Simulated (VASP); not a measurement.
Zr2MoCS2O2 (an interface model), 8 atoms in the cell. The cell holds layers of an interface, 8 atoms: a = 3.210 Å, b = 3.210 Å, c = 26.320 Å, α = 90.00°, β = 90.00°, γ = 120.00°. 

```yaml
Program: VASP 6.6.1
Task: single point
Functional: PBEsol
Potentials_or_basis: VASP PAW PBE potentials, release 64 (S, Mo_sv, O, Zr_sv, C)
Cutoff: 520 eV
k_mesh: 12 × 12 × 1
Occupations: gaussian, width 0.04 eV
Spin: no spin polarisation
Dipole_correction: yes
Further_INCAR_settings: ALGO = Normal; EDIFF = 1e-06; NBANDS = 43; NELMDL = -8
```

Potentials or basis: VASP PAW PBE potentials, release 64 (S, Mo_sv, O, Zr_sv, C).

The run is started by

```console
$ cat potpaw_PBE.64/S/POTCAR potpaw_PBE.64/Mo_sv/POTCAR potpaw_PBE.64/O/POTCAR potpaw_PBE.64/Zr_sv/POTCAR potpaw_PBE.64/C/POTCAR > POTCAR
$ mpirun -np 1 vasp_std > vasp.out
```

Hardware: 1 thread of AMD EPYC 7R43 64-Core Processor (Zen 3) (shared host).

Q: How long does it take, and how much memory?

A: It took 13 min on 1 thread of AMD EPYC 7R43 64-Core Processor (Zen 3) (shared host), peak memory 0.41 GiB. Counts: scf iterations 51, k points 19.
